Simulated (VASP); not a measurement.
Here is a VASP 6.6.1 calculation.

INCAR

```
SYSTEM = Pm
PREC = Accurate
ENCUT = 600
EDIFF = 1E-6
ISMEAR = 0
SIGMA = 0.05
LREAL = .False.
LASPH = .True.
NELM = 200
ALGO = Normal
ISIF = 2
LWAVE = .False.
LCHARG = .False.
ISPIN = 2
MAGMOM = 5.47
LORBIT = 11
LMAXMIX = 6
LDAU = .True.
LDAUTYPE = 2
LDAUL = 3
LDAUU = 6
LDAUJ = 0
LDAUPRINT = 1
GGA = PE
NBANDS = 18
GGA_COMPAT = .False.
```

KPOINTS

```
regular mesh
0
Gamma
  8 8 8
  0 0 0
```

File POSCAR:

```
Pm
1.0
   -2.1006364440      2.1006364440      2.1006364440
    2.1006364440     -2.1006364440      2.1006364440
    2.1006364440      2.1006364440     -2.1006364440
Pm
1
Direct
    0.0000000000      0.0000000000      0.0000000000
```

Potentials or basis: VASP PAW PBE potentials, release 64 (Pm).

The run is started by

```sh
$ cat potpaw_PBE.64/Pm/POTCAR > POTCAR
$ mpirun -np 1 vasp_std > vasp.out
```

Question: What does it give for the pressure?

Answer: -1.1 GPa.

Question: Estimate the net moment.

Answer: 4.96 μB per cell.

Eigenvalues of the final occupation matrices:
| site | spin | trace | eigenvalues |
| --- | --- | --- | --- |
| site 1 f | 1 | 4.03 | 0.03 0.03 0.03 0.98 0.98 0.98 0.98 |
| site 1 f | 2 | 0.00 | 0.00 0.00 0.00 0.00 0.00 0.00 0.00 |

Caveat: the magnetic or orbital state may not be the lowest; spin-orbit coupling is left out, which moves the levels of the heavy elements; the U is typed as a test and isn't derived for this compound. The state reached can hang on the start; a lower one may exist.

The PBE+U single point behind this took 1.8 min on one MPI rank of Intel Xeon 8481C. The host was shared, so the time is rough.
